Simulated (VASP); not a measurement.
# InSb (Pmmn) in VASP: a series of runs, part 2 of 2

VASP 6.6.1.

## (3) Single point, PBE (z stretched by +2 %, then relaxed in part)

The input, INCAR:

```
SYSTEM = InSb
PREC = Accurate
ENCUT = 520
EDIFF = 1E-6
ISMEAR = -1
SIGMA = 0.05
LREAL = .FALSE.
LASPH = .TRUE.
NELM = 100
ALGO = Normal
ISIF = 2
LWAVE = .FALSE.
LCHARG = .FALSE.
GGA = PE
NBANDS = 26
```

The input, KPOINTS:

```
regular mesh
0
G
  9 8 15
  0 0 0
```

The input, POSCAR:

```
InSb
1.0
    5.3570000000      0.0000000000      0.0000000000
    0.0000000000      5.7120000000      0.0000000000
    0.0000000000      0.0000000000      3.1242600000
In Sb
2 2
Direct
    0.0000000000      0.0000000000      0.1424338800
    0.5000000000      0.5000000000     -0.1424338800
    0.5000000000      0.0000000000      0.6971465129
    0.0000000000      0.5000000000      0.3028534871
```

Potentials or basis: VASP PAW PBE potentials, release 64 (In_d, Sb).

The run is started by

```bash
cat potpaw_PBE.64/In_d/POTCAR potpaw_PBE.64/Sb/POTCAR > POTCAR
mpirun -np 1 vasp_std > vasp.out
```

Wall time 2.8 min (1 thread of AMD EPYC 9R45 (Zen 5), shared host); peak memory 0.49 GiB.

The run converged. Its results:

| Item | Value |
| --- | --- |
| Free energy | -12.8459 eV |
| Pressure | 11.4 GPa |
| Largest force | 0.005 eV/Å |
| Band gap on the k mesh | zero (bands 18 and 19 overlap by 3.86 eV) |

Forces in eV/Å, atoms in the order of the input:
```
In   0.000  0.000 -0.005
In   0.000  0.000  0.005
Sb   0.000  0.000  0.000
Sb   0.000  0.000  0.000
```

Stress tensor (GPa, compression positive):
```
10.78  0.00  0.00
 0.00 11.73  0.00
 0.00  0.00 11.57
```

Levels at points of the mesh, in eV from the Fermi level:
| k point | band 14 | band 15 | band 16 | band 17 | band 18 | band 19 | band 20 | band 21 | band 22 | band 23 |
| --- | --- | --- | --- | --- | --- | --- | --- | --- | --- | --- |
| (0.00, 0.00, 0.00) | -5.76 | -5.52 | -2.68 | -2.62 | -2.21 | 3.03 | 3.07 | 4.37 | 6.54 | 6.65 |
| (0.00, 0.50, 0.00) | -5.93 | -4.37 | -4.37 | -0.24 | -0.24 | 3.40 | 3.40 | 4.21 | 4.21 | 6.46 |

Caveat: the cell differs from its parent crystal (z stretched by +2 %, then relaxed in part); the cell stands under pressure; spin-orbit coupling is left out, which moves the levels of the heavy elements.

## (4) Single point, PBE (22.03 Å³/atom)

This run uses another cell than the first one, of 22.03 Å³/atom.

The input, INCAR:

```
SYSTEM = InSb
PREC = Accurate
ENCUT = 520
EDIFF = 1E-7
ISMEAR = -1
SIGMA = 0.05
LREAL = .False.
LASPH = .True.
NELM = 60
ALGO = Normal
ISIF = 2
LWAVE = .False.
LCHARG = .False.
GGA = PE
NBANDS = 26
```

The input, KPOINTS:

```
Automatic mesh
0
Gamma
  9 8 15
  0 0 0
```

The input, POSCAR:

```
InSb
1.0
    5.2476427844      0.0000000000      0.0000000000
    0.0000000000      5.5953958530      0.0000000000
    0.0000000000      0.0000000000      3.0004722510
In Sb
2 2
Direct
    0.0000000000      0.0000000000      0.1447615973
    0.5000000000      0.5000000000     -0.1447615973
    0.5000000000      0.0000000000      0.6933441713
    0.0000000000      0.5000000000      0.3066558287
```

The run is started by

```bash
cat potpaw_PBE.64/In_d/POTCAR potpaw_PBE.64/Sb/POTCAR > POTCAR
mpirun -np 1 vasp_std > vasp.out
```

It took 2.1 min on 1 thread of Intel Xeon 6975P-C (Granite Rapids), shared host; peak memory 0.49 GiB.

It converged, with:

| Property | Result |
| --- | --- |
| Free energy | -12.0938 eV |
| Pressure | 20.9 GPa |
| Largest force | 0.011 eV/Å |
| Band gap on the k mesh | zero (bands 18 and 19 overlap by 3.77 eV) |

Forces in eV/Å, atoms in the order of the input:
```
In   0.000  0.000  0.003
In   0.000  0.000 -0.003
Sb   0.000  0.000 -0.011
Sb   0.000  0.000  0.011
```

Stress tensor (GPa, compression positive):
```
19.84  0.00  0.00
 0.00 20.14  0.00
 0.00  0.00 22.80
```

Levels at points of the mesh, in eV from the Fermi level:
| k point | band 15 | band 16 | band 17 | band 18 | band 19 | band 20 | band 21 | band 22 |
| --- | --- | --- | --- | --- | --- | --- | --- | --- |
| (0.00, 0.00, 0.00) | -6.12 | -3.03 | -2.64 | -2.54 | 2.80 | 3.66 | 5.03 | 6.60 |
| (0.00, 0.50, 0.00) | -4.90 | -4.90 | -0.44 | -0.44 | 3.81 | 3.81 | 4.55 | 4.55 |

Caveat: the cell stands under pressure; spin-orbit coupling is left out, which moves the levels of the heavy elements.

## (5) Single point, PBE (22.49 Å³/atom)

This run uses another cell than the first one, of 22.49 Å³/atom.

The input, INCAR:

```
SYSTEM = InSb
  ALGO = Normal
  EDIFF = 1E-6
  ENCUT = 520
  GGA = PE
  ISIF = 2
  ISMEAR = -1
  LASPH = .True.
  LCHARG = .False.
  LREAL = .False.
  LWAVE = .False.
  NBANDS = 26
  NELM = 80
  PREC = Accurate
  SIGMA = 0.05
```

The input, KPOINTS:

```
k-points
0
Gamma
  9 8 15
  0 0 0
```

The input, POSCAR:

```
InSb
1.0
    5.2845992329      0.0000000000      0.0000000000
    0.0000000000      5.6348013474      0.0000000000
    0.0000000000      0.0000000000      3.0216030335
In Sb
2 2
Direct
    0.0000000000      0.0000000000      0.1529687767
    0.5000000000      0.5000000000     -0.1529687767
    0.5000000000      0.0000000000      0.6999684427
    0.0000000000      0.5000000000      0.3000315573
```

The run is started by

```bash
cat potpaw_PBE.64/In_d/POTCAR potpaw_PBE.64/Sb/POTCAR > POTCAR
mpirun -np 1 vasp_std > vasp.out
```

Run time: 1.9 min. Hardware: 1 thread of Intel Xeon 6975P-C (Granite Rapids), shared host; peak memory 0.5 GiB.

It converged, with:

```yaml
Free_energy: -12.3228 eV
Pressure: 18.2 GPa
Largest_force: 0.008 eV/Å
Band_gap_on_the_k_mesh: zero (bands 18 and 19 overlap by 3.74 eV)
```

Forces in eV/Å, atoms in the order of the input:
```
In   0.000  0.000  0.002
In   0.000  0.000 -0.002
Sb   0.000  0.000 -0.008
Sb   0.000  0.000  0.008
```

Stress tensor (GPa, compression positive):
```
17.13  0.00  0.00
 0.00 17.90  0.00
 0.00  0.00 19.65
```

Levels at points of the mesh, in eV from the Fermi level:
```tsv
k point	band 15	band 16	band 17	band 18	band 19	band 20	band 21	band 22
(0.00, 0.00, 0.00)	-5.96	-2.95	-2.69	-2.48	2.84	3.55	5.03	6.54
(0.00, 0.50, 0.00)	-4.77	-4.77	-0.42	-0.42	3.76	3.76	4.47	4.47
```

Caveat: the cell stands under pressure; spin-orbit coupling is left out, which moves the levels of the heavy elements.

## (6) Relaxation of the atoms, PBE

This run uses another cell than the first one, of 23.43 Å³/atom.

The input, INCAR:

```
SYSTEM = InSb
PREC = Accurate
ENCUT = 520
EDIFF = 1E-6
ISMEAR = -1
SIGMA = 0.05
LREAL = .False.
LASPH = .True.
NELM = 100
ALGO = Normal
ISIF = 2
LWAVE = .False.
LCHARG = .False.
GGA = PE
IBRION = 2
NSW = 80
EDIFFG = -0.02
KPAR = 4
```

The input, KPOINTS:

```
Automatic mesh
0
Gamma
  9 8 15
  0 0 0
```

The input, POSCAR:

```
InSb
1.0
    5.3570000000      0.0000000000      0.0000000000
    0.0000000000      5.7120000000      0.0000000000
    0.0000000000      0.0000000000      3.0630000000
In Sb
2 2
Direct
    0.0000000000      0.0000000000      0.0000000000
    0.5000000000      0.5000000000      0.0000000000
    0.5000000000      0.0000000000      0.8350000000
    0.0000000000      0.5000000000      0.1650000000
```

Potentials or basis: VASP PAW PBE potentials, release 64 (In_d, Sb).

The run is started by

```bash
cat potpaw_PBE.64/In_d/POTCAR potpaw_PBE.64/Sb/POTCAR > POTCAR
mpirun -np 4 vasp_std > vasp.out
```

It took 5 min on 4 MPI ranks of Intel Xeon 6975P-C (Granite Rapids), shared host; peak memory 0.48 GiB.

It converged, with:

```
Free energy                  : -12.6932 eV
Energy gained by relaxing    : 144.2 meV/atom
Ionic steps                  : 12
Pressure after relaxing      : 13.5 GPa
Largest force after relaxing : 0.011 eV/Å
Band gap on the k mesh       : zero (bands 18 and 19 overlap by 3.70 eV)
```

Forces in eV/Å, atoms in the order of the input:
```
In   0.000  0.000  0.011
In   0.000  0.000 -0.011
Sb   0.000  0.000  0.001
Sb   0.000  0.000 -0.001
```

Stress tensor (GPa, compression positive):
```
12.76  0.00  0.00
 0.00 13.27  0.00
 0.00  0.00 14.52
```

Step by step:
```tsv
step	energy change (eV)	largest force (eV/Å)	pressure (GPa)
1	0.0000	0.7490	17.62
2	-0.0607	0.7394	17.27
3	-0.2359	0.6597	16.22
4	-0.4895	0.2810	14.27
5	-0.3760	0.4033	12.80
6	-0.5313	0.1756	13.12
7	-0.5403	0.1206	13.37
8	-0.5458	0.1066	13.36
9	-0.5588	0.0675	13.29
10	-0.5711	0.0830	13.36
11	-0.5718	0.0926	13.37
12	-0.5769	0.0109	13.52
```

Final structure:
```cif
data_structure
_symmetry_space_group_name_H-M 'P 1'
_symmetry_Int_Tables_number 1
_cell_length_a 5.3570
_cell_length_b 5.7120
_cell_length_c 3.0630
_cell_angle_alpha 90.000
_cell_angle_beta 90.000
_cell_angle_gamma 90.000
_cell_volume 93.73
loop_
_atom_site_label
_atom_site_type_symbol
_atom_site_fract_x
_atom_site_fract_y
_atom_site_fract_z
_atom_site_occupancy
In1 In 0.00000 0.00000 0.14895 1
In2 In 0.50000 0.50000 0.85105 1
Sb1 Sb 0.50000 0.00000 0.70333 1
Sb2 Sb 0.00000 0.50000 0.29667 1
```

Levels at points of the mesh, in eV from the Fermi level:
| k point | band 15 | band 16 | band 17 | band 18 | band 19 | band 20 | band 21 | band 22 |
| --- | --- | --- | --- | --- | --- | --- | --- | --- |
| (0.00, 0.00, 0.00) | -5.67 | -2.80 | -2.78 | -2.34 | 2.93 | 3.46 | 4.88 | 6.41 |
| (0.00, 0.50, 0.00) | -4.53 | -4.53 | -0.37 | -0.37 | 3.61 | 3.61 | 4.34 | 4.34 |

Caveat: spin-orbit coupling is left out, which moves the levels of the heavy elements.

## (7) Overview

```tsv
task	cell	gap on the mesh (eV)	pressure (GPa)	largest force (eV/Å)
single point	a = 5.392, b = 5.750, c = 3.083 Å, 4 atoms, atomic positions A	none	11.6	-
single point	a = 5.357, b = 5.712, c = 3.124 Å, 4 atoms, atomic positions B	none	11.4	0.01
single point	a = 5.248, b = 5.595, c = 3.000 Å, 4 atoms, atomic positions C	none	20.9	0.01
single point	a = 5.285, b = 5.635, c = 3.022 Å, 4 atoms, atomic positions D	none	18.2	0.01
relaxation of the atoms	atoms relaxed from a = 5.357, b = 5.712, c = 3.063 Å, 4 atoms, atomic positions E	none	13.5	0.01
```

Alike in all rows: level PBE; potentials or basis VASP PAW PBE potentials, release 64 (In_d, Sb); no spin polarisation; k mesh 9 × 8 × 15; cutoff (eV) 520; smearing fermi-dirac 0.05 eV.

Caveats: spin-orbit coupling is left out, which moves the levels of the heavy elements; the cell stands under pressure (at least some runs).

Absolute energies hang on the potentials; compare differences alone.
